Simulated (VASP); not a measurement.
# MoS2 (P-3m1) in VASP: further runs, part 2 of 2

VASP 6.6.1. Earlier steps stand in the parts before.

### Step 3. Single point, LDA

This run uses another cell than the first one, of 18.98 Å³/atom.

Input file INCAR:

```
SYSTEM = MoS2
PREC = Accurate
ENCUT = 520
EDIFF = 1E-7
ISMEAR = -1
SIGMA = 0.05
LREAL = .False.
LASPH = .True.
NELM = 60
ALGO = Normal
ISIF = 2
LWAVE = .False.
LCHARG = .True.
GGA = CA
LELF = .True.
LVHAR = .True.
NBANDS = 20
```

Input file KPOINTS:

```
regular mesh
0
Gamma
  9 9 4
  0 0 0
```

Input file POSCAR:

```
MoS2
1.0
    3.2274645616      0.0000000000      0.0000000000
   -1.6137322808      2.7950663001      0.0000000000
    0.0000000000      0.0000000000      6.3124734200
Mo S
1 2
Direct
    0.0000000000      0.0000000000      0.5000000000
    0.6666666667      0.3333333333      0.7446806800
    0.3333333333      0.6666666667      0.2553193200
```

Potentials or basis: VASP PAW LDA potentials, release 64 (Mo_sv, S).

Run with:

```sh
> cat potpaw_LDA.64/Mo_sv/POTCAR potpaw_LDA.64/S/POTCAR > POTCAR
> mpirun -np 1 vasp_std > vasp.out
```

OUTCAR:

```text
SYSTEM = MoS2
   PREC = Accurate
   ENCUT = 520
   EDIFF = 1E-7
   ISMEAR = -1
   LREAL = .False.
   LASPH = .True.
   NELM = 60
   ISIF = 2
   GGA = CA

 ion  position               nearest neighbor table
   1  0.000  0.000  0.500-   2 2.42   3 2.42   3 2.42   2 2.42   2 2.42   3 2.42
   2  0.667  0.333  0.745-   1 2.42   1 2.42   1 2.42
   3  0.333  0.667  0.255-   1 2.42   1 2.42   1 2.42

  LATTYP: Found a hexagonal cell.
 ALAT       =     3.2274645616
 C/A-ratio  =     1.9558614199

  Lattice vectors:

 A1 = (   3.2274645616,   0.0000000000,   0.0000000000)
 A2 = (  -1.6137322808,   2.7950663001,   0.0000000000)
 A3 = (   0.0000000000,   0.0000000000,   6.3124734200)

Analysis of symmetry for initial positions (statically):
=====================================================================
 Subroutine PRICEL returns:
 Original cell was already a primitive cell.

 Routine SETGRP: Setting up the symmetry group for a
 hexagonal supercell.

 Subroutine GETGRP returns: Found 12 space group operations
 (whereof 12 operations were pure point group operations)
 out of a pool of 24 trial point group operations.

The static configuration has the point symmetry D_3d.

Analysis of symmetry for dynamics (positions and initial velocities):
=====================================================================
 Subroutine PRICEL returns:
 Original cell was already a primitive cell.

 Routine SETGRP: Setting up the symmetry group for a
 hexagonal supercell.

 Subroutine GETGRP returns: Found 12 space group operations
 (whereof 12 operations were pure point group operations)
 out of a pool of 24 trial point group operations.

The dynamic configuration has the point symmetry D_3d.

 Subroutine INISYM returns: Found 12 space group operations
 (whereof 12 operations are pure point group operations),
 and found     1 'primitive' translations

----------------------------------------------------------------------------------------

                                     Primitive cell
[... 111 lines left out ...]
   IMIX   =      4    mixing-type and parameters
     AMIX     =   0.40;   BMIX     =  1.00
     AMIX_MAG =   1.60;   BMIX_MAG =  1.00
  volume/ion in A,a.u.               =      18.98       128.09
  Fermi-wavevector in a.u.,A,eV,Ry     =   1.260612  2.382212 21.621610  1.589144
  Thomas-Fermi vector in A             =   2.394113
   LORBIT       =      0    0 simple, 1 ext, 2 COOP (PROOUT), +10 PAW based schemes
   GGA     = CA    functional components
   LHFCALC =     F    Hartree Fock is set to
   AEXX    =    0.0000 exact exchange contribution
   IVDW    =     0    specifies the selected vdW correction
   LEPSILON=     F    determine dielectric tensor
   LRPA    =     F    only Hartree local field effects (RPA)
 non-spin polarized calculation
  energy-cutoff  :      520.00
  volume of cell :       56.94
 maximum number of plane-waves:      1557
   NGX = 13   NGY = 13   NGZ = 23

 number of electron      26.0000000 magnetization

 Free energy of the ion-electron system (eV)
  ---------------------------------------------------
  ext. energy  EPLUGINS =         0.00000000
  ---------------------------------------------------
  free energy    TOTEN  =       -23.55222064 eV

  energy without entropy =      -23.54342735  energy(sigma->0) =      -23.54782399

 E-fermi :   6.7435     XC(G=0): -10.7686

 val. band max:        6.7308927088   @ k =   0.1111   0.0000   0.0000
 cond. band min:       6.7471544944   @ k =   0.3333   0.2222   0.0000
 fundamental gap:      0.0162617857
 Fermi energy:         6.7435048976

 k-point     1 :       0.0000    0.0000    0.0000
  band No.  band energies     occupation
      1     -54.6662      2.00000
      2     -28.8943      2.00000
      3     -28.8585      2.00000
      4     -28.8585      2.00000
      5      -8.0009      2.00000
      6      -6.5334      2.00000
[... 541 lines left out ...]
     19      14.8795      0.00000
     20      15.1604      0.00000

 [... further k-points ...]

------------------------ aborting loop because EDIFF is reached ----------------------------------------

  FORCE on cell =-STRESS in cart. coord.  units (eV):
  Direction    XX          YY          ZZ          XY          YZ          ZX
  --------------------------------------------------------------------------------------
  -------------------------------------------------------------------------------------
  Total       -2.4747011     -2.4747011     -1.2992666     -0.0000000      0.0000000      0.0000000
  in kB      -69.6274001    -69.6274001    -36.5557487     -0.0000000      0.0000000      0.0000000
  external PRESSURE =     -58.6035163 kB  Pullay stress =       0.0000000 kB

 VOLUME and BASIS-vectors are now :
 -----------------------------------------------------------------------------
  energy-cutoff  :      520.00
  volume of cell :       56.94
      direct lattice vectors                 reciprocal lattice vectors
     3.227464562  0.000000000  0.000000000     0.309840737  0.178886633  0.000000000
    -1.613732281  2.795066300  0.000000000     0.000000000  0.357773266  0.000000000
     0.000000000  0.000000000  6.312473420     0.000000000  0.000000000  0.158416509

 POSITION                                       TOTAL-FORCE (eV/Angst)
 -----------------------------------------------------------------------------------
      0.00000      0.00000      3.15624        -0.000000      0.000000      0.000000
      1.61373      0.93169      4.70078         0.000000     -0.000000     -0.132757
     -0.00000      1.86338      1.61170        -0.000000      0.000000      0.132757
 -----------------------------------------------------------------------------------
    total drift:                                0.000000     -0.000000      0.000000

  FREE ENERGIE OF THE ION-ELECTRON SYSTEM (eV)
  ---------------------------------------------------
  free  energy   TOTEN  =       -23.5522206367 eV

  energy  without entropy=      -23.5434273508  energy(sigma->0) =      -23.54782399
```

OSZICAR:

```text
N       E                     dE             d eps       ncg     rms          rms(c)
DAV:   1     0.198343265276E+03    0.19834E+03   -0.14633E+04  1824   0.121E+03
DAV:   2    -0.169909701699E+02   -0.21533E+03   -0.21039E+03  2008   0.324E+02
DAV:   3    -0.251043823716E+02   -0.81134E+01   -0.80301E+01  2104   0.599E+01
DAV:   4    -0.252060411894E+02   -0.10166E+00   -0.10155E+00  2048   0.704E+00
DAV:   5    -0.252077299002E+02   -0.16887E-02   -0.16885E-02  2136   0.880E-01    0.230E+01
DAV:   6    -0.241308308751E+02    0.10769E+01   -0.15455E+01  1840   0.223E+01    0.886E+00
DAV:   7    -0.237058735093E+02    0.42496E+00   -0.63349E+00  1852   0.142E+01    0.615E+00
DAV:   8    -0.235538753562E+02    0.15200E+00   -0.78437E-01  1940   0.516E+00    0.142E+00
DAV:   9    -0.235535177850E+02    0.35757E-03   -0.22896E-02  2004   0.926E-01    0.467E-01
DAV:  10    -0.235522934856E+02    0.12243E-02   -0.93037E-03  1932   0.624E-01    0.811E-02
DAV:  11    -0.235522317657E+02    0.61720E-04   -0.54207E-04  1920   0.159E-01    0.569E-02
DAV:  12    -0.235522212572E+02    0.10508E-04   -0.31899E-05  1992   0.361E-02    0.190E-02
DAV:  13    -0.235522209186E+02    0.33863E-06   -0.26120E-05  1948   0.296E-02    0.106E-02
DAV:  14    -0.235522206253E+02    0.29332E-06   -0.40164E-06  1936   0.129E-02    0.429E-03
DAV:  15    -0.235522206367E+02   -0.11426E-07   -0.29035E-07  1576   0.404E-03
   1 F= -.23552221E+02 E0= -.23547824E+02  d E =-.879329E-02
```

stdout:

```text
POSCAR found type information on POSCAR MoS
 POSCAR found :  2 types and       3 ions
 scaLAPACK will be used
 LDA part: xc-table for (Slater(with rela. corr.)+CA(PZ))
 , standard interpolation
 POSCAR, INCAR and KPOINTS ok, starting setup
 FFT: planning ... GRIDC
 FFT: planning ... GRID_SOFT
 FFT: planning ... GRID
 WAVECAR not read
 entering main loop
```

It took 24 s on 1 thread of Intel Xeon 6975P-C (Granite Rapids), shared host; peak memory 0.17 GiB.

Results:

- Free energy: -23.5522 eV
- Pressure: -5.9 GPa
- Largest force: 0.133 eV/Å
- Band gap on the k mesh: zero (bands 13 and 14 overlap by 0.97 eV)

Forces on the atoms (eV/Å):
```
Mo   0.000  0.000  0.000
S    0.000  0.000 -0.133
S    0.000  0.000  0.133
```

Levels at points of the mesh, in eV from the Fermi level:
```tsv
k point	band 10	band 11	band 12	band 13	band 14	band 15	band 16	band 17
(0.00, 0.00, 0.00)	-1.79	-1.09	-0.95	-0.95	-0.28	-0.28	3.21	3.21
(0.00, 0.00, 0.50)	-3.61	-0.96	-0.96	-0.35	-0.35	-0.05	3.37	3.37
```

Caveat: the cell stands under tension.

### Step 4. Single point, LDA

This run uses another cell than the first one, of 19.74 Å³/atom.

Input file INCAR:

```
SYSTEM = MoS2
  PREC = Accurate
  ENCUT = 520
  EDIFF = 1E-6
  ISMEAR = -1
  SIGMA = 0.05
  LREAL = .FALSE.
  LASPH = .TRUE.
  NELM = 80
  ALGO = Normal
  ISIF = 2
  LWAVE = .FALSE.
  LCHARG = .FALSE.
  GGA = CA
  NBANDS = 20
```

Input file KPOINTS:

```
regular mesh
0
G
  9 9 4
  0 0 0
```

Input file POSCAR:

```
MoS2
1.0
    3.2699360711      0.0000000000      0.0000000000
   -1.6349680355      2.8318477062      0.0000000000
    0.0000000000      0.0000000000      6.3955418068
Mo S
1 2
Direct
    0.0000000000      0.0000000000      0.5000000000
    0.6666666667      0.3333333333      0.7446806800
    0.3333333333      0.6666666667      0.2553193200
```

Run with:

```sh
> cat potpaw_LDA.64/Mo_sv/POTCAR potpaw_LDA.64/S/POTCAR > POTCAR
> mpirun -np 1 vasp_std > vasp.out
```

It took 25 s on 1 thread of Intel Xeon 6975P-C (Granite Rapids), shared host; peak memory 0.17 GiB.

The run converged. Its results:

- Free energy: -23.4375 eV
- Pressure: -10.3 GPa
- Largest force: 0.708 eV/Å
- Band gap on the k mesh: zero (bands 13 and 14 overlap by 0.96 eV)

Forces in eV/Å, atoms in the order of the input:
```
Mo   0.000  0.000  0.000
S    0.000  0.000 -0.708
S    0.000  0.000  0.708
```

Stress tensor (GPa, compression positive):
```
-11.13   0.00   0.00
  0.00 -11.13   0.00
  0.00   0.00  -8.52
```

Levels at points of the mesh, in eV from the Fermi level:
```csv
k point,band 9,band 10,band 11,band 12,band 13,band 14,band 15,band 16,band 17,band 18
"(0.00, 0.00, 0.00)",-3.85,-1.74,-1.00,-0.88,-0.88,-0.31,-0.31,3.06,3.06,5.67
"(0.00, 0.00, 0.50)",-3.84,-3.46,-0.89,-0.89,-0.37,-0.37,-0.08,3.20,3.20,6.04
```

Caveat: the cell stands under tension.

### Step 5. Summary

| cell | gap on the mesh (eV) | pressure (GPa) | largest force (eV/Å) |
| --- | --- | --- | --- |
| a = 3.206, b = 3.206, c = 6.270 Å, angles 90.0, 90.0, 120.0°, 3 atoms | none | -3.3 | 0.19 |
| a = 3.227, b = 3.227, c = 6.312 Å, angles 90.0, 90.0, 120.0°, 3 atoms | none | -5.9 | 0.13 |
| a = 3.270, b = 3.270, c = 6.396 Å, angles 90.0, 90.0, 120.0°, 3 atoms | none | -10.3 | 0.71 |

Alike in all rows: task single point; level LDA; potentials or basis VASP PAW LDA potentials, release 64 (Mo_sv, S); no spin polarisation; k mesh 9 × 9 × 4; cutoff (eV) 520; smearing fermi-dirac 0.05 eV.

Caveats: the cell stands under tension.

Absolute energies hang on the potentials; compare differences alone.

The gap in the log of VASP goes by the Fermi energy; the results here count the filled bands.